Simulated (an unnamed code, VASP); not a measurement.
# LaNiF6: VASP beside the unnamed code

File POSCAR:

```
LaNiF6
1.0
    3.5732410000      2.0630140000      2.2414030000
   -3.5732410000      2.0630140000      2.2414030000
    0.0000000000     -4.1260270000      2.2414030000
La Ni F
1 1 6
Direct
    0.5000000000      0.5000000000      0.5000000000
    0.0000000000      0.0000000000      0.0000000000
    0.2760000000      0.9160000000      0.2760000000
    0.2760000000      0.2760000000      0.9160000000
    0.9160000000      0.2760000000      0.2760000000
    0.7240000000      0.0840000000      0.7240000000
    0.0840000000      0.7240000000      0.7240000000
    0.7240000000      0.7240000000      0.0840000000
```

File INCAR.step1:

```
PREC = Accurate
ENCUT = 770
ISMEAR = -5
SIGMA = 0.1
LREAL = F
LASPH = T
NELM = 200
NBANDS = 46
GGA = PE
ALGO = Normal
EDIFF = 1E-5
LWAVE = T
LCHARG = F
GGA_COMPAT = F
LMAXMIX = 6
```

Contents of INCAR.step2:

```
PREC = Accurate
ENCUT = 770
EDIFF = 1E-6
ISMEAR = -5
SIGMA = 0.1
LREAL = F
LASPH = T
NELM = 200
ALGO = Normal
ISIF = 2
LWAVE = F
LCHARG = T
METAGGA = R2SCAN
LMIXTAU = T
LELF = T
LVHAR = T
NBANDS = 46
ISTART = 1
GGA_COMPAT = F
LMAXMIX = 6
```

The input KPOINTS:

```
Automatic mesh
0
Gamma
  4 4 4
```

Input for the unnamed code:

```yaml
crystal:
  lattice:
    - [3.573241, 2.063014, 2.241403]
    - [-3.573241, 2.063014, 2.241403]
    - [0.0, -4.126027, 2.241403]
  atoms:
    - { symbol: La, position: [0.5, 0.5, 0.5] }
    - { symbol: Ni, position: [0.0, 0.0, 0.0] }
    - { symbol: F, position: [0.276, 0.916, 0.276] }
    - { symbol: F, position: [0.276, 0.276, 0.916] }
    - { symbol: F, position: [0.916, 0.276, 0.276] }
    - { symbol: F, position: [0.724, 0.084, 0.724] }
    - { symbol: F, position: [0.084, 0.724, 0.724] }
    - { symbol: F, position: [0.724, 0.724, 0.084] }
  symmetry: { tolerance: 0.0003 }
kpoints:
  mp_grid: { grid: [4, 4, 4], shift: [0, 0, 0] }
magnetization:
  spin_polarized: false
scf:
  occupations: { method: tetrahedron }
hamiltonian:
  pseudopotentials: { kind: paw }
  xc: r2scan
basis:
  ecutwfc: 500
  ecutrho_ratio: 4
output:
  forces: true
  stress: true
  eigenvalues: true
accuracy: high
```

Alike in both runs: task single point; functional r2SCAN; k mesh 4 × 4 × 4; occupations tetrahedron; no spin polarisation.

|  | VASP | unnamed code |
| --- | --- | --- |
| version | VASP 6.6.1 | unnamed code |
| potentials or method | VASP PAW PBE potentials, release 64 (La, Ni_sv_GW, F) | PAW plane waves |
| plane-wave cutoff (eV) | 770 | 500 |
| valence electrons in the cell | 71 | 71 |

The unnamed code gave:

* gap on the k mesh at the Fermi level (eV): none
* pressure (GPa): -2.4
* traceless stress, the component that is largest in VASP (GPa): 2.34
* rms of the force components (eV/Å): 0.576

Question: Which values does VASP return?

Answer: gap on the k mesh at the Fermi level (eV): none; pressure (GPa): -2.4; traceless stress, the component that is largest in VASP (GPa): 2.50; rms of the force components (eV/Å): 0.607.

VASP's potentials were made for PBE, not for r2SCAN. Atom by atom the forces differ by 0.038 eV/Å (rms over components). A gap of «none» marks a metal or a gap that the smearing closes. With one functional, cell and mesh, what is left measures potentials, basis and numerics. The unnamed code's warnings: band table not solved further, structure snapped to symmetry, tetrahedron derivatives may miss energy slope.

Neither program's run includes spin-orbit coupling.
